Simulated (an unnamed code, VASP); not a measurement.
This is a calculation of MnPt2 for the unnamed code.

input.yaml

```yaml
crystal:
  lattice:
    - [2.8584044518, 0.0, 0.0]
    - [-1.4292022259, 2.4754508696, 0.0]
    - [0.0, 0.0, 6.532504]
  atoms:
    - { symbol: Pt, position: [0.6666666667, 0.3333333333, 0.316206] }
    - { symbol: Pt, position: [0.3333333333, 0.6666666667, 0.683794] }
    - { symbol: Mn, position: [0.0, 0.0, 0.0], spin: 4.0 }
hamiltonian:
  xc: pbesol
  pseudopotentials: { kind: paw }
magnetization:
  spin_polarized: true
  initial_magnetization: 4.0
  spin_locking: { lock_magnetization: hard }
kpoints:
  mp_grid: { grid: [9, 9, 4] }
scf:
  occupations: { method: fermi_dirac, width: 0.05 }
  lower_state_search: "off"
output:
  forces: true
  stress: true
  eigenvalues: true
```

Potentials or basis: unnamed-code PAW.

Command:

```console
$ dft run input.yaml --threads 2 --pin off --max-ram 5632MiB --backend cpu --events-out ev --progress --plain --runs-dir out
```

**Question.** Set up the same calculation for VASP 6.6.1. Potentials there: VASP PAW PBE potentials, release 64 (Pt, Mn_pv).

**Answer.** As run (the cutoff follows the program's own potentials):

The input INCAR:

```
SYSTEM = MnPt2
PREC     = Accurate       ! precision mode
ENCUT    = 520            ! plane-wave cutoff, eV
EDIFF    = 1E-6           ! SCF threshold, eV
ISMEAR   = -1             ! smearing method
SIGMA    = 0.05           ! smearing width, eV
LREAL    = .FALSE.        ! projectors in reciprocal space
LASPH    = .TRUE.         ! aspherical terms in the spheres
NELM     = 150            ! most SCF steps
ALGO     = Normal         ! electronic algorithm
ISIF     = 2              ! what is computed and relaxed
LWAVE    = .FALSE.        ! write WAVECAR
LCHARG   = .FALSE.        ! write CHGCAR
ISPIN    = 2              ! spin polarisation
MAGMOM   = 0 0 4          ! initial moments
LORBIT   = 11             ! projections on sites
NUPDOWN  = 4.0            ! fixed moment
LMAXMIX  = 4              ! l up to which the mixer works
GGA      = PS             ! functional
NBANDS   = 28             ! bands
```

Contents of KPOINTS:

```
regular mesh
0
G
  9 9 4
  0 0 0
```

File POSCAR:

```
MnPt2
1.0
    2.8584044518      0.0000000000      0.0000000000
   -1.4292022259      2.4754508696      0.0000000000
    0.0000000000      0.0000000000      6.5325040000
Pt Mn
2 1
Direct
    0.6666666667      0.3333333333      0.3162060000
    0.3333333333      0.6666666667      0.6837940000
    0.0000000000      0.0000000000      0.0000000000
```

Potentials or basis: VASP PAW PBE potentials, release 64 (Pt, Mn_pv).

Command:

```console
$ cat potpaw_PBE.64/Pt/POTCAR potpaw_PBE.64/Mn_pv/POTCAR > POTCAR
$ mpirun -np 1 vasp_std > vasp.out
```

Both were run:

|  | VASP | unnamed code | unnamed code less VASP |
| --- | --- | --- | --- |
| pressure (GPa) | -11.2 | -11.1 | +0.15 |
| traceless stress, the component that is largest in VASP (GPa) | 2.60 | 2.47 | -0.128 |
| rms of the force components (eV/Å) | 0.031 | 0.024 | -0.0068 |
| net moment per atom (μB) | 1.33 | 1.33 | 0.000 |
| size of the moment on the site where the two differ most (μB) | 3.55 | 3.53 | -0.023 |

VASP's potentials were made for PBE, not for PBEsol. Site moments also hang on the region over which each program counts them. Atom by atom the forces differ by 0.007 eV/Å (rms over components). VASP's potentials hold 33 valence electrons a cell and the unnamed code's 51, so a difference there can come from the potentials and not from the codes.

Neither program's run includes spin-orbit coupling.

Time and hardware:

- unnamed code: 11 s of wall time on 2 threads of an Intel Xeon at 2.5 GHz (Skylake/Cascade Lake), started by `dft run input.yaml --threads 2 --pin off --max-ram 5632MiB --backend cpu --events-out ev --progress --plain --runs-dir out`.

Each run was timed once on a shared host, so it is rough. A time includes anything else that the run computed. The unnamed code was a development build.
